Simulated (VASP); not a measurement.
# InNiO (Pmmn) in VASP: a series of runs

Runs on InNiO. Level: r2SCAN. Tasks: single point.

All numbers are computed with VASP 6.6.1; they aren't measurements. Logs are shortened: lines on timing, memory, paths and dates and some standing lists are left out, and cuts for length are marked.

**1. The cell of the first run**

The structure is orthorhombic, space group Pmmn (No. 59). The conventional cell has a = 3.454 Å, b = 3.464 Å, c = 7.339 Å, α = 90.00°, β = 90.00°, γ = 90.00°. Within 2.3 Å of Ni (site symmetry mm2) lie 4 O at 1.73 to 1.97 Å. O (site symmetry mm2) has 4 Ni at 1.73 to 1.97 Å within 2.3 Å. Within 3.3 Å of In (site symmetry mm2) lie 4 Ni at 2.41 to 3.22 Å and 5 O at 2.64 to 3.01 Å.

**2. Single point, r2SCAN**

The input, POSCAR:

```
InNiO
1.0
    3.4635704400      0.0000000000      0.0000000000
    0.0000000000      3.4540031600      0.0000000000
    0.0000000000      0.0000000000      7.3385594600
Ni O In
2 2 2
Direct
    0.0000000000      0.5000000000      0.0700000000
    0.5000000000      0.0000000000      0.9300000000
    0.0000000000      0.0000000000      0.9400000000
    0.5000000000      0.5000000000      0.0600000000
    0.0000000000      0.0000000000      0.3000000000
    0.5000000000      0.5000000000      0.7000000000
```

The input, INCAR.step1:

```
  ALGO = Normal
  EDIFF = 1E-5
  ENCUT = 660
  GGA = PE
  GGA_COMPAT = F
  ISMEAR = 0
  LASPH = T
  LCHARG = F
  LREAL = F
  LWAVE = T
  NBANDS = 38
  NELM = 120
  PREC = Accurate
  SIGMA = 0.2081
```

The input, INCAR.step2:

```
  ALGO = Normal
  EDIFF = 1E-6
  ENCUT = 660
  GGA_COMPAT = F
  ISIF = 2
  ISMEAR = 0
  ISTART = 1
  LASPH = T
  LCHARG = F
  LMIXTAU = T
  LREAL = F
  LWAVE = F
  METAGGA = R2SCAN
  NBANDS = 38
  NELM = 120
  PREC = Accurate
  SIGMA = 0.2081
```

The input, KPOINTS:

```
k-points
0
Gamma
  5 5 3
```

Potentials or basis: VASP PAW PBE potentials, release 64 (Ni, O, In_d).

Run with:

```sh
$ cat potpaw_PBE.64/Ni/POTCAR potpaw_PBE.64/O/POTCAR potpaw_PBE.64/In_d/POTCAR > POTCAR
$ cp INCAR.step1 INCAR
$ mpirun -np 1 vasp_std > vasp.out
$ cp INCAR.step2 INCAR
$ mpirun -np 1 vasp_std > vasp.out
```

OUTCAR:

```text
EDIFF = 1E-6
   ENCUT = 660
   ISIF = 2
   ISMEAR = 0
   ISTART = 1
   LASPH = T
   LREAL = F
   METAGGA = R2SCAN
   NELM = 120
   PREC = Accurate

 ion  position               nearest neighbor table
   1  0.000  0.500  0.070-   4 1.73   4 1.73   3 1.97   3 1.97   5 2.41   5 2.41   2 2.65   2 2.65
                             2 2.65   2 2.65   6 3.22   6 3.22
   2  0.500  0.000  0.930-   3 1.73   3 1.73   4 1.97   4 1.97   6 2.41   6 2.41   1 2.65   1 2.65
                             1 2.65   1 2.65   5 3.22   5 3.22
   3  0.000  0.000  0.940-   2 1.73   2 1.73   1 1.97   1 1.97   5 2.64
   4  0.500  0.500  0.060-   1 1.73   1 1.73   2 1.97   2 1.97   6 2.64
   5  0.000  0.000  0.300-   1 2.41   1 2.41   3 2.64   2 3.22   2 3.22   6 3.82   6 3.82   6 3.82
                             6 3.82
   6  0.500  0.500  0.700-   2 2.41   2 2.41   4 2.64   1 3.22   1 3.22   5 3.82   5 3.82   5 3.82
                             5 3.82

  LATTYP: Found a simple orthorhombic cell.
 ALAT       =     3.4540031600
 B/A-ratio  =     1.0027699106
 C/A-ratio  =     2.1246533718

  Lattice vectors:

 A1 = (   0.0000000000,  -3.4540031600,   0.0000000000)
 A2 = (   3.4635704400,   0.0000000000,   0.0000000000)
 A3 = (   0.0000000000,   0.0000000000,   7.3385594600)

Analysis of symmetry for initial positions (statically):
=====================================================================
 Subroutine PRICEL returns:
 Original cell was already a primitive cell.

 Routine SETGRP: Setting up the symmetry group for a
 simple orthorhombic supercell.

 Subroutine GETGRP returns: Found  8 space group operations
 (whereof  4 operations were pure point group operations)
 out of a pool of  8 trial point group operations.

The static configuration has the point symmetry C_2v.
 The point group associated with its full space group is D_2h.

Analysis of symmetry for dynamics (positions and initial velocities):
=====================================================================
 Subroutine PRICEL returns:
 Original cell was already a primitive cell.

 Routine SETGRP: Setting up the symmetry group for a
 simple orthorhombic supercell.

 Subroutine GETGRP returns: Found  8 space group operations
 (whereof  4 operations were pure point group operations)
 out of a pool of  8 trial point group operations.

The dynamic configuration has the point symmetry C_2v.
 The point group associated with its full space group is D_2h.

 Subroutine INISYM returns: Found  8 space group operations
 (whereof  4 operations are pure point group operations),
 and found     1 'primitive' translations

----------------------------------------------------------------------------------------

                                     Primitive cell

  volume of cell :      87.7925

  direct lattice vectors                    reciprocal lattice vectors
     3.463570440  0.000000000  0.000000000     0.288719406  0.000000000  0.000000000
     0.000000000  3.454003160  0.000000000     0.000000000  0.289519133  0.000000000
     0.000000000  0.000000000  7.338559460     0.000000000  0.000000000  0.136266526

  length of vectors
     3.463570440  3.454003160  7.338559460     0.288719406  0.289519133  0.136266526

  position of ions in fractional coordinates (direct lattice)
     0.000000000  0.500000000  0.070000000
     0.500000000  0.000000000  0.930000000
     0.000000000  0.000000000  0.940000000
     0.500000000  0.500000000  0.060000000
     0.000000000  0.000000000  0.300000000
     0.500000000  0.500000000  0.700000000

  ion indices of the primitive-cell ions
   primitive index   ion index
                 1           1
                 2           2
                 3           3
                 4           4
                 5           5
                 6           6

----------------------------------------------------------------------------------------

 KPOINTS: k-points

Automatic generation of k-mesh.
 Grid dimensions read from file:
 generate k-points for:    5    5    3

 Generating k-lattice:

  Cartesian coordinates                     Fractional coordinates (reciprocal lattice)
     0.057743881  0.000000000  0.000000000     0.200000000  0.000000000  0.000000000
     0.000000000  0.057903827  0.000000000     0.000000000  0.200000000  0.000000000
     0.000000000  0.000000000  0.045422175     0.000000000  0.000000000  0.333333333

  Length of vectors
     0.057743881  0.057903827  0.045422175

  Shift w.r.t. Gamma in fractional coordinates (k-lattice)
     0.000000000  0.000000000  0.000000000

 Subroutine IBZKPT returns following result:
 ===========================================

 Found     18 irreducible k-points:

 Following reciprocal coordinates:
            Coordinates               Weight
  0.000000  0.000000  0.000000      1.000000
  0.200000  0.000000  0.000000      2.000000
  0.400000  0.000000  0.000000      2.000000
  0.000000  0.200000  0.000000      2.000000
  0.200000  0.200000  0.000000      4.000000
  0.400000  0.200000  0.000000      4.000000
[... 10 lines left out ...]
  0.200000  0.400000  0.333333      8.000000
  0.400000  0.400000  0.333333      8.000000
   k-points           NKPTS =     18   k-points in BZ     NKDIM =     18   number of bands    NBANDS=     38
   number of dos      NEDOS =    301   number of ions     NIONS =      6
   total plane-waves  NPLWV =  57600
   dimension x,y,z NGX =    30 NGY =   30 NGZ =   64
   dimension x,y,z NGXF=    60 NGYF=   60 NGZF=  128
   ions per type =               2   2   2
   NGX,Y,Z   is equivalent  to a cutoff of  14.40, 14.44, 14.50 a.u.
   NGXF,Y,Z  is equivalent  to a cutoff of  28.80, 28.88, 29.00 a.u.
 SYSTEM =  unknown system
   PREC   = accura    normal or accurate (medium, high low for compatibility)
   ISTART =      1    job   : 0-new  1-cont  2-samecut
   ICHARG =      0    charge: 1-file 2-atom 10-const
   ISPIN  =      1    spin polarized calculation?
   LNONCOLLINEAR =      F non collinear calculations
   LSORBIT =      F    spin-orbit coupling
   LASPH  =      T    aspherical Exc in radial PAW
   ENCUT  =  660.0 eV  48.51 Ry    6.96 a.u.   7.26  7.24 15.37*2*pi/ulx,y,z
   NELM   =    120;   NELMIN=  2; NELMDL=  0     # of ELM steps
   EDIFF  = 0.1E-05   stopping-criterion for ELM
   LREAL  =      F    real-space projection
   EDIFFG = 0.1E-04   stopping-criterion for IOM
   NSW    =      0    number of steps for IOM
   IBRION =     -1    ionic relax: 0-MD 1-quasi-New 2-CG
   NFREE  =      0    steps in history (QN), initial steepest desc. (CG)
   ISIF   =      2    stress and relaxation
   ISYM   =      2    0-nonsym 1-usesym 2-fastsym
   POTIM  = 0.5000    time-step for ionic-motion
   TEBEG  =    0.0;   TEEND  =   0.0 temperature during run
   PSTRESS=    0.0 pullay stress
   NELECT =      58.0000    total number of electrons
   NUPDOWN=      -1.0000    fix difference up-down
   EMIN   =  10.00;   EMAX   =-10.00  energy-range for DOS
   EFERMI =   0.00;   METHOD = LEGACY
   ISMEAR =     0;   SIGMA  =   0.21  broadening in eV -4-tet -1-fermi 0-gaus
   EFERMI_NEDOS =   21; number of points for ismear=-14 and -15
   IALGO  =     38    algorithm
   IMIX   =      4    mixing-type and parameters
     AMIX     =   0.40;   BMIX     =  1.00
     AMIX_MAG =   1.60;   BMIX_MAG =  1.00
  volume/ion in A,a.u.               =      14.63        98.74
  Fermi-wavevector in a.u.,A,eV,Ry     =   1.425821  2.694411 27.660171  2.032965
  Thomas-Fermi vector in A             =   2.546164
   LORBIT       =      0    0 simple, 1 ext, 2 COOP (PROOUT), +10 PAW based schemes
   METAGGA = R2SCAN    functional components
   LHFCALC =     F    Hartree Fock is set to
   AEXX    =    0.0000 exact exchange contribution
   IVDW    =     0    specifies the selected vdW correction
   LEPSILON=     F    determine dielectric tensor
   LRPA    =     F    only Hartree local field effects (RPA)
 non-spin polarized calculation
 Gauss-broadening in eV      SIGMA  =   0.21
  energy-cutoff  :      660.00
  volume of cell :       87.79
 maximum number of plane-waves:      3402
 NGX is ok and might be reduce to    30

 number of electron      58.0000003 magnetization

 Free energy of the ion-electron system (eV)
  ---------------------------------------------------
  ext. energy  EPLUGINS =         0.00000000
  ---------------------------------------------------
  free energy    TOTEN  =       -81.62591636 eV

  energy without entropy =      -81.54045235  energy(sigma->0) =      -81.58318435

 E-fermi :   7.6260     XC(G=0): -11.7901

 val. band max:        7.5278507877   @ k =   0.4000   0.0000   0.0000
 cond. band min:       7.6671562421   @ k =   0.4000   0.4000   0.0000
 fundamental gap:      0.1393054544
 Fermi energy:         7.6260469280

 k-point     1 :       0.0000    0.0000    0.0000
  band No.  band energies     occupation
      1     -15.0998      2.00000
      2     -13.6150      2.00000
      3      -7.6407      2.00000
      4      -7.6136      2.00000
      5      -7.5098      2.00000
      6      -7.5060      2.00000
[... 30 lines left out ...]
     37      15.2690      0.00000
     38      16.1558      0.00000

 k-point     2 :       0.2000    0.0000    0.0000
  band No.  band energies     occupation
      1     -14.8185      2.00000
      2     -13.5626      2.00000
      3      -7.5814      2.00000
      4      -7.5562      2.00000
      5      -7.5061      2.00000
      6      -7.4973      2.00000
[... 30 lines left out ...]
     37      16.1008      0.00000
     38      17.2335      0.00000

 k-point     3 :       0.4000    0.0000    0.0000
  band No.  band energies     occupation
      1     -14.1666      2.00000
      2     -13.6472      2.00000
      3      -7.5379      2.00000
      4      -7.5290      2.00000
      5      -7.4986      2.00000
      6      -7.4871      2.00000
[... 30 lines left out ...]
     37      16.0795      0.00000
     38      16.5136      0.00000

 k-point     4 :       0.0000    0.2000    0.0000
  band No.  band energies     occupation
      1     -14.9297      2.00000
      2     -13.7194      2.00000
      3      -7.6039      2.00000
      4      -7.5838      2.00000
      5      -7.5326      2.00000
      6      -7.5062      2.00000
[... 30 lines left out ...]
     37      15.9877      0.00000
     38      17.7003      0.00000
[... 457 lines left out ...]
      4      -7.5753      2.00000
      5      -7.5483      2.00000
      6      -7.5446      2.00000
[... 30 lines left out ...]
     37      15.9959      0.00000
     38      17.7112      0.00000

 k-point    17 :       0.2000    0.4000    0.3333
  band No.  band energies     occupation
      1     -14.2830      2.00000
      2     -13.8851      2.00000
      3      -7.5660      2.00000
      4      -7.5559      2.00000
      5      -7.5036      2.00000
      6      -7.4955      2.00000
[... 30 lines left out ...]
     37      16.4229      0.00000
     38      17.2715      0.00000

 k-point    18 :       0.4000    0.4000    0.3333
  band No.  band energies     occupation
      1     -13.8380      2.00000
      2     -13.6714      2.00000
      3      -7.5754      2.00000
      4      -7.5688      2.00000
      5      -7.4921      2.00000
      6      -7.4788      2.00000
[... 30 lines left out ...]
     37      15.5518      0.00000
     38      15.9795      0.00000

------------------------ aborting loop because EDIFF is reached ----------------------------------------

  FORCE on cell =-STRESS in cart. coord.  units (eV):
  Direction    XX          YY          ZZ          XY          YZ          ZX
  --------------------------------------------------------------------------------------
  -------------------------------------------------------------------------------------
  Total       19.8910999     14.7798343     11.0589639      0.0000000      0.0000000      0.0000000
  in kB      363.0043325    269.7258529    201.8215099      0.0000000      0.0000000      0.0000000
  external PRESSURE =     278.1838984 kB  Pullay stress =       0.0000000 kB

 VOLUME and BASIS-vectors are now :
 -----------------------------------------------------------------------------
  energy-cutoff  :      660.00
  volume of cell :       87.79
      direct lattice vectors                 reciprocal lattice vectors
     3.463570440  0.000000000  0.000000000     0.288719406  0.000000000  0.000000000
     0.000000000  3.454003160  0.000000000     0.000000000  0.289519133  0.000000000
     0.000000000  0.000000000  7.338559460     0.000000000  0.000000000  0.136266526

 POSITION                                       TOTAL-FORCE (eV/Angst)
 -----------------------------------------------------------------------------------
      0.00000      1.72700      0.51370         0.000000      0.000000      0.911694
      1.73179      0.00000      6.82486         0.000000      0.000000     -0.911694
      0.00000      0.00000      6.89825         0.000000      0.000000     -0.194558
      1.73179      1.72700      0.44031         0.000000      0.000000      0.194558
      0.00000      0.00000      2.20157         0.000000      0.000000      3.075430
      1.73179      1.72700      5.13699         0.000000      0.000000     -3.075430
 -----------------------------------------------------------------------------------
    total drift:                                0.000000      0.000000      0.000000

  FREE ENERGIE OF THE ION-ELECTRON SYSTEM (eV)
  ---------------------------------------------------
  free  energy   TOTEN  =       -81.6259163585 eV

  energy  without entropy=      -81.5404523500  energy(sigma->0) =      -81.58318435
```

It took 7.7 min on 1 thread of Intel Xeon (Emerald Rapids), shared host; peak memory 0.28 GiB.

Results:

- Free energy: -81.6259 eV
- Pressure: 27.8 GPa
- Largest force: 3.075 eV/Å
- Band gap on the k mesh: zero (bands 29 and 30 overlap by 0.81 eV)

Forces in eV/Å, atoms in the order of the input:
```
Ni   0.000  0.000  0.912
Ni   0.000  0.000 -0.912
O    0.000  0.000 -0.195
O    0.000  0.000  0.195
In   0.000  0.000  3.075
In   0.000  0.000 -3.075
```

Levels at points of the mesh, in eV from the Fermi level:
```tsv
k point	band 25	band 26	band 27	band 28	band 29	band 30	band 31	band 32	band 33	band 34
(0.00, 0.00, 0.00)	-1.90	-1.41	-0.91	-0.80	-0.34	-0.14	0.92	5.52	5.88	6.27
```

Caveat: the k points lie up to 0.36 Å⁻¹ apart, too coarse for converged energies and pressures of a metal; the PAW data sets were made with another functional, which shifts forces and pressure a little; spin-orbit coupling is left out, which moves the levels of the heavy elements; the run has no spin polarisation.

**3. Single point, r2SCAN**

POSCAR is that of step 2.

The input, INCAR.step1:

```
SYSTEM = InNiO
ALGO     = Normal         ! electronic algorithm
EDIFF    = 1E-5           ! SCF threshold, eV
ENCUT    = 660            ! plane-wave cutoff, eV
GGA      = PE             ! functional
GGA_COMPAT= .False.      
ISMEAR   = 0              ! smearing method
LASPH    = .True.         ! aspherical terms in the spheres
LCHARG   = .False.        ! write CHGCAR
LREAL    = .False.        ! projectors in reciprocal space
LWAVE    = .True.         ! write WAVECAR
NBANDS   = 38             ! bands
NELM     = 120            ! most SCF steps
PREC     = Accurate       ! precision mode
SIGMA    = 0.2081         ! smearing width, eV
```

The input, INCAR.step2:

```
SYSTEM = InNiO
ALGO     = Normal         ! electronic algorithm
EDIFF    = 1E-6           ! SCF threshold, eV
ENCUT    = 660            ! plane-wave cutoff, eV
GGA_COMPAT= .False.      
ISIF     = 2              ! what is computed and relaxed
ISMEAR   = 0              ! smearing method
ISTART   = 1            
LASPH    = .True.         ! aspherical terms in the spheres
LCHARG   = .True.         ! write CHGCAR
LELF     = .True.         ! ELF
LMIXTAU  = .True.       
LREAL    = .False.        ! projectors in reciprocal space
LVHAR    = .True.       
LWAVE    = .False.        ! write WAVECAR
METAGGA  = R2SCAN         ! meta-GGA
NBANDS   = 38             ! bands
NELM     = 120            ! most SCF steps
PREC     = Accurate       ! precision mode
SIGMA    = 0.2081         ! smearing width, eV
```

The input, KPOINTS:

```
k-points
0
Gamma
  5 5 3
  0 0 0
```

Potentials or basis: VASP PAW PBE potentials, release 64 (Ni, O, In_d).

Run with:

```sh
$ cat potpaw_PBE.64/Ni/POTCAR potpaw_PBE.64/O/POTCAR potpaw_PBE.64/In_d/POTCAR > POTCAR
$ cp INCAR.step1 INCAR
$ mpirun -np 1 vasp_std > vasp.out
$ cp INCAR.step2 INCAR
$ mpirun -np 1 vasp_std > vasp.out
```

Wall time 7.9 min (1 thread of Intel Xeon (Emerald Rapids), shared host); peak memory 0.29 GiB.

It converged, with:

```
Free energy            : -81.6259 eV
Pressure               : 27.8 GPa
Largest force          : 3.075 eV/Å
Band gap on the k mesh : zero (bands 29 and 30 overlap by 0.81 eV)
```

Forces in eV/Å, atoms in the order of the input:
```
Ni   0.000  0.000  0.912
Ni   0.000  0.000 -0.912
O    0.000  0.000 -0.195
O    0.000  0.000  0.195
In   0.000  0.000  3.075
In   0.000  0.000 -3.075
```

Stress tensor (GPa, compression positive):
```
36.30  0.00  0.00
 0.00 26.97  0.00
 0.00  0.00 20.18
```

Levels at points of the mesh, in eV from the Fermi level:
```csv
k point,band 27,band 28,band 29,band 30,band 31,band 32
"(0.00, 0.00, 0.00)",-0.91,-0.80,-0.34,-0.14,0.92,5.52
```

Caveat: the k points lie up to 0.36 Å⁻¹ apart, too coarse for converged energies and pressures of a metal; the PAW data sets were made with another functional, which shifts forces and pressure a little; spin-orbit coupling is left out, which moves the levels of the heavy elements; the run has no spin polarisation.

The gap in the log of VASP goes by the Fermi energy; the results here count the filled bands.